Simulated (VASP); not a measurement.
# Mg (I4/mmm) in VASP: further runs

Mg is run at these levels: PBEsol; tasks: single point.

Everything below comes from runs of VASP 6.6.1. Logs are shortened: lines on timing, memory, paths and dates and some standing lists are left out, and cuts for length are marked.

## (1) The cell of the first run

The structure is tetragonal, space group I4/mmm (No. 139). Conventional cell: a = 3.906 Å, b = 3.906 Å, c = 3.035 Å, α = 90.00°, β = 90.00°, γ = 90.00°. Within 4.0 Å of Mg (site symmetry 4/mmm) lie 14 Mg at 3.03 to 3.91 Å.

## (2) Single point, PBEsol (23.15 Å³/atom)

File INCAR:

```
SYSTEM = Mg
PREC = Accurate
ENCUT = 520
EDIFF = 1E-7
ISMEAR = 0
SIGMA = 0.15
LREAL = .FALSE.
LASPH = .TRUE.
NELM = 100
ALGO = Fast
ISIF = 2
LWAVE = .FALSE.
LCHARG = .FALSE.
GGA = PS
NBANDS = 7
```

File KPOINTS:

```
regular mesh
0
G
  20 20 20
  0 0 0
```

File POSCAR:

```
Mg
1.0
   -1.9529724655      1.9529724655      1.5172643084
    1.9529724655     -1.9529724655      1.5172643084
    1.9529724655      1.9529724655     -1.5172643084
Mg
1
Direct
    0.0000000000      0.0000000000      0.0000000000
```

Potentials or basis: VASP PAW PBE potentials, release 64 (Mg).

Launch:

```
$ cat potpaw_PBE.64/Mg/POTCAR > POTCAR
$ mpirun -np 1 vasp_std > vasp.out
```

OUTCAR:

```text
SYSTEM = Mg
   PREC = Accurate
   ENCUT = 520
   EDIFF = 1E-7
   ISMEAR = 0
   LREAL = .FALSE.
   LASPH = .TRUE.
   NELM = 100
   ISIF = 2
   GGA = PS

 ion  position               nearest neighbor table
   1  0.000  0.000  0.000-

  LATTYP: Found a body centered tetragonal cell.
 ALAT       =     3.9059449310
 C/A-ratio  =     0.7769000000

  Lattice vectors:

 A1 = (  -1.9529724655,   1.9529724655,   1.5172643084)
 A2 = (   1.9529724655,  -1.9529724655,   1.5172643084)
 A3 = (   1.9529724655,   1.9529724655,  -1.5172643084)

Analysis of symmetry for initial positions (statically):
=====================================================================
 Subroutine PRICEL returns:
 Original cell was already a primitive cell.

 Routine SETGRP: Setting up the symmetry group for a
 body centered tetragonal supercell.

 Subroutine GETGRP returns: Found 16 space group operations
 (whereof 16 operations were pure point group operations)
 out of a pool of 16 trial point group operations.

The static configuration has the point symmetry D_4h.

Analysis of symmetry for dynamics (positions and initial velocities):
=====================================================================
 Subroutine PRICEL returns:
 Original cell was already a primitive cell.

 Routine SETGRP: Setting up the symmetry group for a
 body centered tetragonal supercell.

 Subroutine GETGRP returns: Found 16 space group operations
 (whereof 16 operations were pure point group operations)
 out of a pool of 16 trial point group operations.

The dynamic configuration has the point symmetry D_4h.

 Subroutine INISYM returns: Found 16 space group operations
 (whereof 16 operations are pure point group operations),
 and found     1 'primitive' translations

----------------------------------------------------------------------------------------

                                     Primitive cell

  volume of cell :      23.1480

  direct lattice vectors                    reciprocal lattice vectors
    -1.952972466  1.952972466  1.517264308     0.000000000  0.256019995  0.329540474
     1.952972466 -1.952972466  1.517264308     0.256019995  0.000000000  0.329540474
     1.952972466  1.952972466 -1.517264308     0.256019995  0.256019995  0.000000000

  length of vectors
     3.151236882  3.151236882  3.151236882     0.417304639  0.417304639  0.362066949

  position of ions in fractional coordinates (direct lattice)
     0.000000000  0.000000000  0.000000000

  ion indices of the primitive-cell ions
   primitive index   ion index
                 1           1

----------------------------------------------------------------------------------------

 KPOINTS: regular mesh

Automatic generation of k-mesh.
 Grid dimensions read from file:
 generate k-points for:   20   20   20

 Generating k-lattice:

  Cartesian coordinates                     Fractional coordinates (reciprocal lattice)
     0.000000000  0.012801000  0.016477024     0.050000000 -0.000000000  0.000000000
     0.012801000  0.000000000  0.016477024    -0.000000000  0.050000000  0.000000000
     0.012801000  0.012801000  0.000000000     0.000000000  0.000000000  0.050000000

  Length of vectors
     0.020865232  0.020865232  0.018103347

  Shift w.r.t. Gamma in fractional coordinates (k-lattice)
     0.000000000  0.000000000  0.000000000

 Subroutine IBZKPT returns following result:
 ===========================================

 Found    641 irreducible k-points:

 Following reciprocal coordinates:
            Coordinates               Weight
  0.000000  0.000000  0.000000      1.000000
  0.050000 -0.000000  0.000000      8.000000
  0.100000 -0.000000  0.000000      8.000000
  0.150000 -0.000000  0.000000      8.000000
  0.200000 -0.000000  0.000000      8.000000
  0.250000 -0.000000  0.000000      8.000000
[... 16 lines left out ...]
 -0.400000  0.050000 -0.000000     16.000000
 -0.350000  0.050000  0.000000     16.000000
 [... further k-points ...]
   k-points           NKPTS =    641   k-points in BZ     NKDIM =    641   number of bands    NBANDS=      7
   number of dos      NEDOS =    301   number of ions     NIONS =      1
   total plane-waves  NPLWV =  13824
   dimension x,y,z NGX =    24 NGY =   24 NGZ =   24
   dimension x,y,z NGXF=    48 NGYF=   48 NGZF=   48
   ions per type =               1
   NGX,Y,Z   is equivalent  to a cutoff of  12.66, 12.66, 12.66 a.u.
   NGXF,Y,Z  is equivalent  to a cutoff of  25.32, 25.32, 25.32 a.u.
 SYSTEM =  Mg
   PREC   = accura    normal or accurate (medium, high low for compatibility)
   ISTART =      0    job   : 0-new  1-cont  2-samecut
   ICHARG =      2    charge: 1-file 2-atom 10-const
   ISPIN  =      1    spin polarized calculation?
   LNONCOLLINEAR =      F non collinear calculations
   LSORBIT =      F    spin-orbit coupling
   LASPH  =      T    aspherical Exc in radial PAW
   ENCUT  =  520.0 eV  38.22 Ry    6.18 a.u.   5.86  5.86  5.86*2*pi/ulx,y,z
   NELM   =    100;   NELMIN=  2; NELMDL= -5     # of ELM steps
   EDIFF  = 0.1E-06   stopping-criterion for ELM
   LREAL  =      F    real-space projection
   EDIFFG = 0.1E-05   stopping-criterion for IOM
   NSW    =      0    number of steps for IOM
   IBRION =     -1    ionic relax: 0-MD 1-quasi-New 2-CG
   NFREE  =      0    steps in history (QN), initial steepest desc. (CG)
   ISIF   =      2    stress and relaxation
   ISYM   =      2    0-nonsym 1-usesym 2-fastsym
   POTIM  = 0.5000    time-step for ionic-motion
   TEBEG  =    0.0;   TEEND  =   0.0 temperature during run
   PSTRESS=    0.0 pullay stress
   NELECT =       2.0000    total number of electrons
   NUPDOWN=      -1.0000    fix difference up-down
   EMIN   =  10.00;   EMAX   =-10.00  energy-range for DOS
   EFERMI =   0.00;   METHOD = LEGACY
   ISMEAR =     0;   SIGMA  =   0.15  broadening in eV -4-tet -1-fermi 0-gaus
   EFERMI_NEDOS =   21; number of points for ismear=-14 and -15
   IALGO  =     68    algorithm
   IMIX   =      4    mixing-type and parameters
     AMIX     =   0.40;   BMIX     =  1.00
     AMIX_MAG =   1.60;   BMIX_MAG =  1.00
  volume/ion in A,a.u.               =      23.15       156.21
  Fermi-wavevector in a.u.,A,eV,Ry     =   0.723736  1.367663  7.126653  0.523794
  Thomas-Fermi vector in A             =   1.814028
   LORBIT       =      0    0 simple, 1 ext, 2 COOP (PROOUT), +10 PAW based schemes
   GGA     = PS    functional components
   LHFCALC =     F    Hartree Fock is set to
   AEXX    =    0.0000 exact exchange contribution
   IVDW    =     0    specifies the selected vdW correction
   LEPSILON=     F    determine dielectric tensor
   LRPA    =     F    only Hartree local field effects (RPA)
 non-spin polarized calculation
 RMM-DIIS sequential band-by-band and
 Gauss-broadening in eV      SIGMA  =   0.15
  energy-cutoff  :      520.00
  volume of cell :       23.15
 maximum number of plane-waves:       654
   NGX = 11   NGY = 11   NGZ = 11

 number of electron       2.0000000 magnetization

 Free energy of the ion-electron system (eV)
  ---------------------------------------------------
  ext. energy  EPLUGINS =         0.00000000
  ---------------------------------------------------
  free energy    TOTEN  =        -1.66484438 eV

  energy without entropy =       -1.66064953  energy(sigma->0) =       -1.66274695

 E-fermi :   2.5096     XC(G=0):  -8.5018

 val. band max:        2.5070294989   @ k =  -0.3000  -0.3500   0.2000
 cond. band min:       2.5108232966   @ k =   0.2500   0.2500   0.1500
 fundamental gap:      0.0037937977
 Fermi energy:         2.5096019586

 k-point     1 :       0.0000    0.0000    0.0000
  band No.  band energies     occupation
      1      -4.3495      2.00000
      2      12.5194      0.00000
      3      14.4964      0.00000
      4      14.4964      0.00000
      5      14.8485      0.00000
      6      18.1009      0.00000
      7      18.1009      0.00000

 k-point     2 :       0.0500   -0.0000    0.0000
  band No.  band energies     occupation
      1      -4.2838      2.00000
      2      12.2379      0.00000
      3      13.8889      0.00000
      4      14.8946      0.00000
      5      15.4253      0.00000
      6      17.2967      0.00000
      7      17.5057      0.00000

 k-point     3 :       0.1000   -0.0000    0.0000
  band No.  band energies     occupation
      1      -4.0871      2.00000
      2      11.7096      0.00000
      3      13.1459      0.00000
      4      15.3492      0.00000
      5      15.7714      0.00000
      6      16.4262      0.00000
      7      16.4348      0.00000

 k-point     4 :       0.1500   -0.0000    0.0000
  band No.  band energies     occupation
      1      -3.7602      2.00000
      2      11.1916      0.00000
      3      12.3066      0.00000
      4      13.8792      0.00000
      5      15.3254      0.00000
      6      16.5929      0.00000
      7      16.8737      0.00000

 k-point     5 :       0.2000   -0.0000    0.0000
  band No.  band energies     occupation
      1      -3.3044      2.00000
      2      10.7517      0.00000
      3      11.0633      0.00000
      4      12.7966      0.00000
      5      14.3080      0.00000
      6      16.1990      0.00000
      7      18.1237      0.00000
[... 161 lines left out ...]
 k-point    22 :      -0.4500    0.0500   -0.0000
  band No.  band energies     occupation
      1       0.1735      2.00000
      2       4.2760      0.00000
      3       9.1559      0.00000
      4      11.3197      0.00000
      5      11.7191      0.00000
      6      14.3374      0.00000
      7      20.2852      0.00000

 k-point    23 :      -0.4000    0.0500   -0.0000
  band No.  band energies     occupation
      1      -0.8071      2.00000
      2       5.7113      0.00000
      3       9.1497      0.00000
      4      11.5192      0.00000
      5      12.0563      0.00000
      6      14.8022      0.00000
      7      20.3001      0.00000

 k-point    24 :      -0.3500    0.0500    0.0000
  band No.  band energies     occupation
      1      -1.6781      2.00000
      2       7.2329      0.00000
      3       9.2661      0.00000
      4      11.6969      0.00000
      5      12.6498      0.00000
      6      15.3807      0.00000
      7      20.0815      0.00000

 [... further k-points ...]

------------------------ aborting loop because EDIFF is reached ----------------------------------------

  FORCE on cell =-STRESS in cart. coord.  units (eV):
  Direction    XX          YY          ZZ          XY          YZ          ZX
  --------------------------------------------------------------------------------------
  -------------------------------------------------------------------------------------
  Total       -0.2383866     -0.2383866      0.5097061      0.0000000      0.0000000      0.0000000
  in kB      -16.4998100    -16.4998100     35.2790548      0.0000000      0.0000000      0.0000000
  external PRESSURE =       0.7598116 kB  Pullay stress =       0.0000000 kB

 VOLUME and BASIS-vectors are now :
 -----------------------------------------------------------------------------
  energy-cutoff  :      520.00
  volume of cell :       23.15
      direct lattice vectors                 reciprocal lattice vectors
    -1.952972466  1.952972466  1.517264308     0.000000000  0.256019995  0.329540474
     1.952972466 -1.952972466  1.517264308     0.256019995  0.000000000  0.329540474
     1.952972466  1.952972466 -1.517264308     0.256019995  0.256019995  0.000000000

 POSITION                                       TOTAL-FORCE (eV/Angst)
 -----------------------------------------------------------------------------------
      0.00000      0.00000      0.00000         0.000000      0.000000      0.000000
 -----------------------------------------------------------------------------------
    total drift:                               -0.000000      0.000000      0.000000

  FREE ENERGIE OF THE ION-ELECTRON SYSTEM (eV)
  ---------------------------------------------------
  free  energy   TOTEN  =        -1.6648443763 eV

  energy  without entropy=       -1.6606495334  energy(sigma->0) =       -1.66274695
```

Run time: 49 s. Hardware: 1 thread of AMD EPYC 7R13 (Zen 3), shared host; peak memory 0.2 GiB.

Results:

```yaml
Free_energy: -1.6648 eV
Pressure: 0.1 GPa
Band_gap_on_the_k_mesh: zero (bands 1 and 2 overlap by 4.50 eV)
```

Caveat: the stress differs along the axes, from -2 to 4 GPa; the PAW data sets were made with another functional, which shifts forces and pressure a little.

(Continued in part 2 of 2.)
